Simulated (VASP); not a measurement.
# W: single point with r2SCAN

The system is W.

```
W
1.0
    -1.58234    1.58234    1.58234
     1.58234   -1.58234    1.58234
     1.58234    1.58234   -1.58234
W
1
Direct
  0.00000 0.00000 0.00000
```

```json
{
 "Program": "VASP 6.6.1",
 "Task": "single point",
 "Functional": "r2SCAN",
 "Potentials or basis": "VASP PAW PBE potentials, release 64 (W_sv)",
 "Cutoff": "550 eV",
 "k mesh": "9 × 9 × 9",
 "Occupations": "methfessel-paxton, width 0.025 eV",
 "Spin": "no spin polarisation",
 "Dipole correction": "no",
 "Further INCAR settings": "ALGO = Normal; EDIFF = 1e-06; NBANDS = 13"
}
```

The pressure is 2.8 GPa. The band gap on the k mesh is zero (bands 7 and 8 overlap by 5.42 eV).

Levels at points of the mesh, in eV from the Fermi level:
```
           k point  band 5  band 6  band 7  band 8  band 9  band 10
(0.00, 0.00, 0.00)  -10.22   -1.38   -1.38   -1.38    2.47     2.47
```

It took 17 s on 1 thread of Intel Xeon 8481C (shared host), peak memory 0.15 GiB.

Caveat: the PAW data sets were made with another functional, which shifts forces and pressure a little; spin-orbit coupling is left out, which moves the levels of the heavy elements.
